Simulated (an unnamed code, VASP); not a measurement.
SnGeTe3: VASP beside the unnamed code

```
CELL_PARAMETERS angstrom
5.17938 0.00000 0.00000
0.00000 5.17938 0.00000
0.00000 0.00000 5.17178
ATOMIC_POSITIONS crystal
Sn 0.00000 0.00000 0.99676
Ge 0.50000 0.50000 0.48507
Te 0.50000 0.00000 0.48536
Te 0.50000 0.50000 0.98504
Te 0.00000 0.50000 0.48536
```

Change from the starting cell: species swapped into the KCrCl3 type (P4mm, No. 99).

Alike in both runs: task relaxation of cell and atoms; functional PBE; k mesh 4 × 4 × 4; occupations gaussian, width 0.1 eV; no spin polarisation.

|  | VASP | unnamed code |
| --- | --- | --- |
| version | VASP 6.6.1 | unnamed code |
| potentials or method | VASP PAW PBE potentials, release 64 (Sn_d, Ge_d, Te), cutoff 600 eV | scalar-relativistic, plane waves, PAW |
| valence electrons in the cell | 46 | 76 |

|  | VASP | unnamed code | unnamed code less VASP |
| --- | --- | --- | --- |
| gap on the k mesh at the Fermi level, each at its own relaxed structure (eV) | none | none | - |
| relaxed volume (Å³/atom) | 35.33 | 35.41 | +0.073 |
| relaxed cell length with the largest relative difference (Å) | 6.433 | 6.444 | +0.0107 |

A gap of «none» marks a metal or a gap that the smearing closes. VASP's potentials hold 46 valence electrons a cell and the unnamed code's 76, so a difference there can come from the potentials and not from the codes.

Spin-orbit coupling is off throughout. Noted on VASP's run: the volume moved by over 15 %.

Run times:

|  | VASP | unnamed code |
| --- | --- | --- |
| wall time | not given | 6.2 min |
| run on | 1 core | 1 thread |
| processor | Intel Xeon 6975P-C (Granite Rapids) | Intel Xeon at 2.5 GHz (Skylake/Cascade Lake) |
| launch command | `mpirun -np 1 vasp_std > vasp.out` | `dft run input.yaml --threads 1 --pin off --max-ram 2560MiB --backend cpu --events-out ev --progress --plain --runs-dir out` |

Each run was timed once on a shared host, so it is rough. The unnamed code's time covers its whole relaxation, of 17 steps. The unnamed code was a development build. These times show the scale of the cost.
